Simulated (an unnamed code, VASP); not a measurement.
## NiO2: VASP beside the unnamed code

The input INCAR:

```
SYSTEM = NiO2
  PREC = Accurate
  ENCUT = 700
  EDIFF = 1E-6
  ISMEAR = 0
  SIGMA = 0.05
  LREAL = .FALSE.
  LASPH = .TRUE.
  NELM = 120
  ALGO = Normal
  ISIF = 2
  LWAVE = .FALSE.
  LCHARG = .FALSE.
  GGA = PS
  NBANDS = 39
  GGA_COMPAT = .FALSE.
```

Contents of KPOINTS:

```
regular mesh
0
G
  12 12 4
  0 0 0
```

POSCAR

```
NiO2
1.0
    2.7833395248      0.0000000000      0.0000000000
   -1.3916697624      2.4465993769      0.0000000000
    0.0000000000      0.0000000000     10.8430490062
Ni O
2 4
Direct
    0.0000000000      0.0000000000      0.0000000000
    0.0000000000      0.0000000000      0.5000000000
    0.6666666667      0.3333333333      0.0860929541
    0.6666666667      0.3333333333      0.4139070459
    0.3333333333      0.6666666667      0.9139070459
    0.3333333333      0.6666666667      0.5860929541
```

Input for the unnamed code:

```yaml
crystal:
  lattice:
    - [2.7833395248, 0.0, 0.0]
    - [-1.3916697624, 2.4465993769, 0.0]
    - [0.0, 0.0, 10.8430490062]
  atoms:
    - { symbol: Ni, position: [0.0, 0.0, 0.0] }
    - { symbol: Ni, position: [0.0, 0.0, 0.5] }
    - { symbol: O, position: [0.6666666667, 0.3333333333, 0.0860929541] }
    - { symbol: O, position: [0.6666666667, 0.3333333333, 0.4139070459] }
    - { symbol: O, position: [0.3333333333, 0.6666666667, 0.9139070459] }
    - { symbol: O, position: [0.3333333333, 0.6666666667, 0.5860929541] }
basis:
  ecutwfc: 420
kpoints:
  mp_grid: { grid: [12, 12, 4] }
hamiltonian:
  xc: pbesol
scf:
  occupations: { method: gaussian, width: 0.05 }
output:
  forces: true
  stress: true
  eigenvalues: true
```

Change from the starting cell: strain +0.0150 x Voigt [0, 1, 0, 0, 0, 0], atoms carried along.

Alike in both runs: task single point; functional PBEsol; k mesh 12 × 12 × 4; occupations gaussian, width 0.05 eV; no spin polarisation.

```csv
,VASP,unnamed code
version,VASP 6.6.1,unnamed code
potentials or method,"VASP PAW PBE potentials, release 64 (Ni_sv_GW, O)","scalar-relativistic, plane waves, PAW"
plane-wave cutoff (eV),700,420
valence electrons in the cell,60,60
```

```csv
,VASP,unnamed code,unnamed code less VASP
gap on the k mesh at the Fermi level (eV),1.08,1.09,+0.007
least direct gap on the mesh (eV),1.35,1.35,+0.006
pressure (GPa),-2.8,-2.8,+0.02
"traceless stress, the component that is largest in VASP (GPa)",-2.26,-2.43,-0.166
rms of the force components (eV/Å),0.073,0.089,+0.0162
```

VASP's potentials were made for PBE, not for PBEsol. Atom by atom the forces differ by 0.018 eV/Å (rms over components).

How long it took:

- unnamed code: 43 s of wall time on 1 thread of an Intel Xeon at 2.5 GHz (Skylake/Cascade Lake), started by `dft run input.yaml --threads 1 --pin off --max-ram 2560MiB --backend cpu --events-out ev --progress --plain --runs-dir out`.

Each time is that of a single run on a shared host, so it is rough. A time includes anything else that the run computed. The unnamed code was a development build. These times show the scale of the cost.
